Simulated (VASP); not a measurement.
As:

```
As
1.0
     3.57166    0.00000    0.00000
    -1.78583    3.09315    0.00000
     0.00000    0.00000    3.39468
As
2
Cartesian
  1.7858 1.0310 0.8487
  0.0000 2.0621 2.5460
```

This isn't the form of As at room conditions, which is rhombohedral.

| Item | Value |
| --- | --- |
| Program | VASP 6.6.1 |
| Task | relaxation of cell and atoms |
| Functional | PBE |
| Potentials or basis | VASP PAW PBE potentials, release 64 (As) |
| Cutoff | 500 eV |
| k mesh | 6 × 6 × 6 |
| Occupations | gaussian, width 0.1 eV |
| Spin | no spin polarisation |

At the start: pressure 10.8 GPa; volume 18.75 Å³/atom.

**Question.** Where does the relaxation end?

**Answer.** Over 5 steps the energy falls by 70.8 meV/atom and the volume is 20.97 Å³/atom (+11.8 %); space group P6_3/mmc (No. 194, to 0.1 Å) before and after.

The path:
```
step  energy change (eV)  largest force (eV/Å)  pressure (GPa)  volume (Å³)
   1              0.0000                0.0000           10.79        37.50
   2             -0.0880                0.0000           -4.71        44.77
   3             -0.1411                0.0000            0.16        41.74
   4             -0.1411                0.0000           -0.01        41.83
   5             -0.1416                0.0000           -0.11        41.94
```

Final structure:
```yaml
crystal:
  lattice:
    - [3.68544, 0.00000, 0.00000]
    - [-1.84272, 3.19169, 0.00000]
    - [0.00000, 0.00000, 3.56589]
  atoms:
    - { symbol: As, position: [0.66667, 0.33333, 0.25000] }
    - { symbol: As, position: [0.33333, 0.66667, 0.75000] }
```

The PBE cell relaxation behind this (2 atoms in its input) took 24 s of wall time on one MPI rank of AMD EPYC 7R13 (Zen 3). Command: `mpirun -np 1 vasp_std > vasp.out`. The host was shared, so the time is rough.
